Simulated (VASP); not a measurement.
# Pt in VASP: notebook

The runs below take Pt through single point, with PBE.

Everything below comes from runs of VASP 6.6.1. Logs are shortened: lines on timing, memory, paths and dates and some standing lists are left out, and cuts for length are marked.

### Step 1. The cell of the first run

The cell holds a slab with vacuum, 4 atoms: a = 2.809 Å, b = 3.972 Å, c = 20.213 Å, α = 90.00°, β = 90.00°, γ = 90.00°.

### Step 2. Single point, PBE

The input, INCAR:

```
SYSTEM = Pt
ALGO = Normal
DIPOL = 0.5 0.5 0.500
EDIFF = 1E-6
EFIELD = -0.1
ENCUT = 400
GGA = PE
GGA_COMPAT = .FALSE.
IDIPOL = 3
ISIF = 2
ISMEAR = -1
LASPH = .TRUE.
LCHARG = .FALSE.
LDIPOL = .TRUE.
LREAL = .FALSE.
LWAVE = .FALSE.
NBANDS = 28
NELM = 120
NELMDL = -8
PREC = Accurate
SIGMA = 0.1
```

The input, KPOINTS:

```
k-points
0
G
  14 10 1
  0 0 0
```

The input, POSCAR:

```
Pt
1.0
    2.8085470212      0.0000000000      0.0000000000
    0.0000000000      3.9718852880      0.0000000000
    0.0000000000      0.0000000000     20.2128000000
Pt
4
Direct
    0.2500000000      0.2500000000      0.4017969771
    0.7500000000      0.7500000000      0.4591172155
    0.2500000000      0.2500000000      0.5408827829
    0.7500000000      0.7500000000      0.5982030241
```

Potentials or basis: VASP PAW PBE potentials, release 64 (Pt).

Launch:

```
$ cat potpaw_PBE.64/Pt/POTCAR > POTCAR
$ mpirun -np 1 vasp_std > vasp.out
```

OUTCAR:

```text
SYSTEM = Pt
   EDIFF = 1E-6
   ENCUT = 400
   GGA = PE
   ISIF = 2
   ISMEAR = -1
   LASPH = .TRUE.
   LREAL = .FALSE.
   NELM = 120
   NELMDL = -8
   PREC = Accurate

 ion  position               nearest neighbor table
   1  0.250  0.250  0.402-   2 2.69   2 2.69   2 2.69   2 2.69   3 2.81
   2  0.750  0.750  0.459-   1 2.69   1 2.69   1 2.69   1 2.69   4 2.81   3 2.94   3 2.94   3 2.94
                             3 2.94
   3  0.250  0.250  0.541-   4 2.69   4 2.69   4 2.69   4 2.69   1 2.81   2 2.94   2 2.94   2 2.94
                             2 2.94
   4  0.750  0.750  0.598-   3 2.69   3 2.69   3 2.69   3 2.69   2 2.81

  LATTYP: Found a simple orthorhombic cell.
 ALAT       =     2.8085470212
 B/A-ratio  =     1.4142135624
 C/A-ratio  =     7.1968885860

  Lattice vectors:

 A1 = (   2.8085470212,   0.0000000000,   0.0000000000)
 A2 = (   0.0000000000,   3.9718852880,   0.0000000000)
 A3 = (   0.0000000000,   0.0000000000,  20.2128000000)

Analysis of symmetry for initial positions (statically):
=====================================================================
 Subroutine PRICEL returns:
 Original cell was already a primitive cell.

 Routine SETGRP: Setting up the symmetry group for a
 simple orthorhombic supercell.

 Subroutine GETGRP returns: Found  8 space group operations
 (whereof  2 operations were pure point group operations)
 out of a pool of  8 trial point group operations.

The static configuration has the point symmetry S_2 .
 The point group associated with its full space group is D_2h.

Analysis of symmetry for dynamics (positions and initial velocities):
=====================================================================
 An external electric field (EFIELD) may reduce the allowed symmetry operations
 Subroutine PRICEL returns:
 Original cell was already a primitive cell.

 Routine SETGRP: Setting up the symmetry group for a
 simple orthorhombic supercell.

 Subroutine GETGRP returns: Found  4 space group operations
 (whereof  1 operations were pure point group operations)
 out of a pool of  8 trial point group operations.

The dynamic configuration has the point symmetry C_1 .
 The point group associated with its full space group is C_2v.

 Subroutine INISYM returns: Found  4 space group operations
 (whereof  1 operations are pure point group operations),
 and found     1 'primitive' translations

----------------------------------------------------------------------------------------

                                     Primitive cell

  volume of cell :     225.4784

  direct lattice vectors                    reciprocal lattice vectors
     2.808547021  0.000000000  0.000000000     0.356055994  0.000000000  0.000000000
     0.000000000  3.971885288  0.000000000     0.000000000  0.251769608  0.000000000
     0.000000000  0.000000000 20.212800000     0.000000000  0.000000000  0.049473601

  length of vectors
     2.808547021  3.971885288 20.212800000     0.356055994  0.251769608  0.049473601

  position of ions in fractional coordinates (direct lattice)
     0.250000000  0.250000000  0.401796977
     0.750000000  0.750000000  0.459117216
     0.250000000  0.250000000  0.540882783
     0.750000000  0.750000000  0.598203024

  ion indices of the primitive-cell ions
   primitive index   ion index
                 1           1
                 2           2
                 3           3
                 4           4

----------------------------------------------------------------------------------------

 KPOINTS: k-points

Automatic generation of k-mesh.
 Grid dimensions read from file:
 generate k-points for:   14   10    1

 Generating k-lattice:

  Cartesian coordinates                     Fractional coordinates (reciprocal lattice)
     0.025432571  0.000000000  0.000000000     0.071428571  0.000000000  0.000000000
     0.000000000  0.025176961  0.000000000     0.000000000  0.100000000  0.000000000
     0.000000000  0.000000000  0.049473601     0.000000000  0.000000000  1.000000000

  Length of vectors
     0.025432571  0.025176961  0.049473601

  Shift w.r.t. Gamma in fractional coordinates (k-lattice)
     0.000000000  0.000000000  0.000000000

 Subroutine IBZKPT returns following result:
 ===========================================

 Found     48 irreducible k-points:

 Following reciprocal coordinates:
            Coordinates               Weight
  0.000000  0.000000  0.000000      1.000000
  0.071429  0.000000  0.000000      2.000000
  0.142857  0.000000  0.000000      2.000000
  0.214286  0.000000  0.000000      2.000000
  0.285714  0.000000  0.000000      2.000000
  0.357143  0.000000  0.000000      2.000000
[... 16 lines left out ...]
  0.428571  0.200000  0.000000      4.000000
  0.500000  0.200000  0.000000      2.000000
 [... further k-points ...]
   k-points           NKPTS =     48   k-points in BZ     NKDIM =     48   number of bands    NBANDS=     28
   number of dos      NEDOS =    301   number of ions     NIONS =      4
   total plane-waves  NPLWV =  70560
   dimension x,y,z NGX =    18 NGY =   28 NGZ =  140
   dimension x,y,z NGXF=    36 NGYF=   56 NGZF=  280
   ions per type =               4
   NGX,Y,Z   is equivalent  to a cutoff of  10.65, 11.72, 11.51 a.u.
   NGXF,Y,Z  is equivalent  to a cutoff of  21.31, 23.44, 23.03 a.u.
 SYSTEM =  Pt
   PREC   = accura    normal or accurate (medium, high low for compatibility)
   ISTART =      0    job   : 0-new  1-cont  2-samecut
   ICHARG =      2    charge: 1-file 2-atom 10-const
   ISPIN  =      1    spin polarized calculation?
   LNONCOLLINEAR =      F non collinear calculations
   LSORBIT =      F    spin-orbit coupling
   LASPH  =      T    aspherical Exc in radial PAW
   ENCUT  =  400.0 eV  29.40 Ry    5.42 a.u.   4.58  6.48 32.96*2*pi/ulx,y,z
   NELM   =    120;   NELMIN=  2; NELMDL= -8     # of ELM steps
   EDIFF  = 0.1E-05   stopping-criterion for ELM
   LREAL  =      F    real-space projection
   EDIFFG = 0.1E-04   stopping-criterion for IOM
   NSW    =      0    number of steps for IOM
   IBRION =     -1    ionic relax: 0-MD 1-quasi-New 2-CG
   NFREE  =      0    steps in history (QN), initial steepest desc. (CG)
   ISIF   =      2    stress and relaxation
   ISYM   =      2    0-nonsym 1-usesym 2-fastsym
   POTIM  = 0.5000    time-step for ionic-motion
   TEBEG  =    0.0;   TEEND  =   0.0 temperature during run
   PSTRESS=    0.0 pullay stress
   NELECT =      40.0000    total number of electrons
   NUPDOWN=      -1.0000    fix difference up-down
   EMIN   =  10.00;   EMAX   =-10.00  energy-range for DOS
   EFERMI =   0.00;   METHOD = LEGACY
   ISMEAR =    -1;   SIGMA  =   0.10  broadening in eV -4-tet -1-fermi 0-gaus
   EFERMI_NEDOS =   21; number of points for ismear=-14 and -15
   IALGO  =     38    algorithm
   IMIX   =      4    mixing-type and parameters
     AMIX     =   0.40;   BMIX     =  1.00
     AMIX_MAG =   1.60;   BMIX_MAG =  1.00
  volume/ion in A,a.u.               =      56.37       380.40
  Fermi-wavevector in a.u.,A,eV,Ry     =   0.919870  1.738303 11.512721  0.846161
  Thomas-Fermi vector in A             =   2.045112
   LORBIT       =      0    0 simple, 1 ext, 2 COOP (PROOUT), +10 PAW based schemes
   GGA     = PE    functional components
   LHFCALC =     F    Hartree Fock is set to
   AEXX    =    0.0000 exact exchange contribution
   IVDW    =     0    specifies the selected vdW correction
   LEPSILON=     F    determine dielectric tensor
   LRPA    =     F    only Hartree local field effects (RPA)
 non-spin polarized calculation
  energy-cutoff  :      400.00
  volume of cell :      225.48
 maximum number of plane-waves:      4129
   NGX =  9   NGY = 13   NGZ = 65

 dipolmoment           0.000000      0.000000      0.119861 electrons x Angstroem

 number of electron      40.0000016 magnetization

 dipolmoment           0.000000      0.000000     -0.042062 electrons x Angstroem

 Free energy of the ion-electron system (eV)
  ---------------------------------------------------
  ext. energy  EPLUGINS =         0.00000000
  ---------------------------------------------------
  free energy    TOTEN  =       -21.88926376 eV

  energy without entropy =      -21.62996049  energy(sigma->0) =      -21.75961213

 E-fermi :  -1.0310     XC(G=0):  -4.6097

 val. band max:       -1.0318228550   @ k =   0.2857   0.4000   0.0000
 cond. band min:      -1.0195198740   @ k =   0.1429   0.5000   0.0000
 fundamental gap:      0.0123029810
 Fermi energy:        -1.0309955842

 k-point     1 :       0.0000    0.0000    0.0000
  band No.  band energies     occupation
      1      -9.5581      2.00000
      2      -7.4422      2.00000
      3      -7.0957      2.00000
      4      -6.3047      2.00000
      5      -5.7863      2.00000
      6      -4.8975      2.00000
[... 20 lines left out ...]
     27       4.9566      0.00000
     28       5.1503      0.00000

 k-point     2 :       0.0714    0.0000    0.0000
  band No.  band energies     occupation
      1      -9.4266      2.00000
      2      -7.3274      2.00000
      3      -6.9674      2.00000
      4      -6.1631      2.00000
      5      -5.7344      2.00000
      6      -5.0478      2.00000
[... 20 lines left out ...]
     27       5.0585      0.00000
     28       5.2499      0.00000

 k-point     3 :       0.1429    0.0000    0.0000
  band No.  band energies     occupation
      1      -9.0484      2.00000
      2      -7.0407      2.00000
      3      -6.6023      2.00000
      4      -5.8063      2.00000
      5      -5.5850      2.00000
      6      -5.3925      2.00000
[... 616 lines left out ...]
      3      -6.4979      2.00000
      4      -6.4866      2.00000
      5      -5.5527      2.00000
      6      -5.5135      2.00000
[... 20 lines left out ...]
     27       5.9687      0.00000
     28       7.4429      0.00000

 k-point    24 :       0.5000    0.2000    0.0000
  band No.  band energies     occupation
      1      -6.6924      2.00000
      2      -6.6924      2.00000
      3      -6.5557      2.00000
      4      -6.5551      2.00000
      5      -5.5997      2.00000
      6      -5.5988      2.00000
[... 20 lines left out ...]
     27       7.0999      0.00000
     28       7.1045      0.00000

 [... further k-points ...]

------------------------ aborting loop because EDIFF is reached ----------------------------------------

 vacuum level on the upper side and lower side of the slab       (xc-potential included)         0.516        -0.794

  FORCE on cell =-STRESS in cart. coord.  units (eV):
  Direction    XX          YY          ZZ          XY          YZ          ZX
  --------------------------------------------------------------------------------------
  -------------------------------------------------------------------------------------
  Total       -5.2801968     -2.0942552     -0.1736903      0.0000000      0.0000000      0.0000000
  in kB      -37.5193942    -14.8811092     -1.2341881      0.0000000      0.0000000      0.0000000
  external PRESSURE =     -17.8782305 kB  Pullay stress =       0.0000000 kB

 VOLUME and BASIS-vectors are now :
 -----------------------------------------------------------------------------
  energy-cutoff  :      400.00
  volume of cell :      225.48
      direct lattice vectors                 reciprocal lattice vectors
     2.808547021  0.000000000  0.000000000     0.356055994  0.000000000  0.000000000
     0.000000000  3.971885288  0.000000000     0.000000000  0.251769608  0.000000000
     0.000000000  0.000000000 20.212800000     0.000000000  0.000000000  0.049473601

 POSITION                                       TOTAL-FORCE (eV/Angst)
 -----------------------------------------------------------------------------------
      0.70214      0.99297      8.12144         0.000000      0.000000      0.021654
      2.10641      2.97891      9.28004         0.000000      0.000000      0.013425
      0.70214      0.99297     10.93276         0.000000      0.000000     -0.005489
      2.10641      2.97891     12.09136         0.000000      0.000000     -0.029591
 -----------------------------------------------------------------------------------
    total drift:                                0.000000      0.000000     -0.000018

  FREE ENERGIE OF THE ION-ELECTRON SYSTEM (eV)
  ---------------------------------------------------
  free  energy   TOTEN  =       -21.8892637647 eV

  energy  without entropy=      -21.6299604949  energy(sigma->0) =      -21.75961213

 vacuum level on the upper side and lower side of the slab         4.952         3.657
```

It took 11 min on 1 thread of Intel Xeon 8259CL, shared host; peak memory 0.34 GiB.

What came out:

| Quantity | Value |
| --- | --- |
| Free energy | -21.8893 eV |
| Largest force | 0.030 eV/Å |
| Band gap on the k mesh | zero (bands 20 and 21 overlap by 0.47 eV) |

Forces in eV/Å, atoms in the order of the input:
```
Pt   0.000  0.000  0.022
Pt   0.000  0.000  0.013
Pt   0.000  0.000 -0.005
Pt   0.000  0.000 -0.030
```

Levels at points of the mesh, in eV from the Fermi level:
| k point | band 18 | band 19 | band 20 | band 21 | band 22 | band 23 |
| --- | --- | --- | --- | --- | --- | --- |
| (0.00, 0.00, 0.00) | -0.90 | -0.74 | -0.31 | -0.02 | 0.50 | 0.53 |
| (0.50, 0.00, 0.00) | -0.29 | 0.16 | 0.16 | 2.11 | 2.12 | 2.58 |
| (0.00, 0.50, 0.00) | -0.38 | -0.11 | -0.11 | 0.08 | 0.08 | 0.09 |
| (0.50, 0.50, 0.00) | 0.10 | 0.15 | 0.15 | 1.74 | 1.74 | 5.33 |

Caveat: spin-orbit coupling is left out, which moves the levels of the heavy elements.

(Continued in part 2 of 2.)
